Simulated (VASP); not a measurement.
A run of VASP 6.6.1 is set up as follows.

The input INCAR:

```
PREC = Accurate
ENCUT = 520
EDIFF = 1E-7
ISMEAR = 0
SIGMA = 0.1
LREAL = F
LASPH = T
NELM = 80
ALGO = Normal
ISIF = 2
LWAVE = F
LCHARG = T
GGA = PE
LELF = T
LVHAR = T
NBANDS = 36
```

File KPOINTS:

```
Automatic mesh
0
Gamma
  4 4 4
```

The input POSCAR:

```
Ca2I
1.0
    0.0000000000      4.6383824954      4.6383824954
    4.6383824954      0.0000000000      4.6383824954
    4.6383824954      4.6383824954      0.0000000000
Ca I
4 2
Direct
    0.6250000000      0.6250000000      0.6250000000
    0.1250000000      0.6250000000      0.6250000000
    0.6250000000      0.6250000000      0.1250000000
    0.6250000000      0.1250000000      0.6250000000
    0.0000000000      0.0000000000      0.0000000000
    0.2500000000      0.2500000000      0.2500000000
```

Potentials or basis: VASP PAW PBE potentials, release 64 (Ca_sv, I).

The run is started by

```sh
$ cat potpaw_PBE.64/Ca_sv/POTCAR potpaw_PBE.64/I/POTCAR > POTCAR
$ mpirun -np 1 vasp_std > vasp.out
```

Predict the pressure.

4.9 GPa.

Predict the band gap on the k mesh.

zero (bands 27 and 28 overlap by 1.28 eV).

Caveat: the cell stands under pressure; spin-orbit coupling is left out, which moves the levels of the heavy elements.

Run time: the PBE single point behind this (6 atoms in its input) took 65 s on one MPI rank of Intel Xeon Platinum 8488C (Sapphire Rapids). The host was shared with other jobs.
